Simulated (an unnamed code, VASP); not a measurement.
One calculation of Ga2Ge2Se3, two programs

```xyz
7
Lattice="5.7638 0.0000 0.0000 -2.8819 4.9916 0.0000 0.0000 0.0000 6.7330" Properties=species:S:1:pos:R:3 pbc="T T T"
Ga    0.0000    0.0000    4.8035
Ga    0.0000    0.0000    1.9295
Ge    0.0000    3.3277    3.3665
Ge    2.8819    1.6639    3.3665
Se    4.3539    0.0000    3.3665
Se   -2.1770    3.7706    3.3665
Se    0.7050    1.2210    3.3665
```

Alike in both runs: task relaxation of cell and atoms; functional PBE; k mesh 3 × 3 × 2; occupations gaussian, width 0.15 eV; no spin polarisation.

|  | VASP | unnamed code |
| --- | --- | --- |
| version | VASP 6.6.1 | unnamed code |
| potentials or method | VASP PAW PBE potentials, release 64 (Ga_d, Ge_d, Se) | scalar-relativistic, plane waves, PAW |
| plane-wave cutoff (eV) | 600 | 420 |
| valence electrons in the cell | 72 | 102 |

|  | VASP | unnamed code | unnamed code less VASP |
| --- | --- | --- | --- |
| gap on the k mesh at the Fermi level, each at its own relaxed structure (eV) | none | none | - |
| relaxed volume (Å³/atom) | 47.22 | 46.51 | -0.714 |
| relaxed length of the cell vector where the two differ most in proportion (Å) | 6.650 | 6.500 | -0.1503 |

A gap of «none» marks a metal or a gap that the smearing closes. VASP's potentials hold 72 valence electrons a cell and the unnamed code's 102, so a difference there can come from the potentials and not from the codes.

The k mesh is coarse, so the values compare programs but aren't converged. Noted on VASP's run: the volume moved by over 15 %.

Time and hardware:

|  | VASP | unnamed code |
| --- | --- | --- |
| wall time | not given | 108 s |
| run on | 1 core | 1 thread |
| processor | AMD EPYC 9R45 (Zen 5) | Intel Xeon at 2.7 GHz |
| launch command | `mpirun -np 1 vasp_std > vasp.out` | `dft run input.yaml --threads 1 --pin off --max-ram 2560MiB --backend cpu --events-out ev --progress --plain --runs-dir out` |

Each time is that of a single run on a shared host, so it is rough. The unnamed code's time covers its whole relaxation, of 11 steps. The unnamed code was a development build. These times show the scale of the cost.
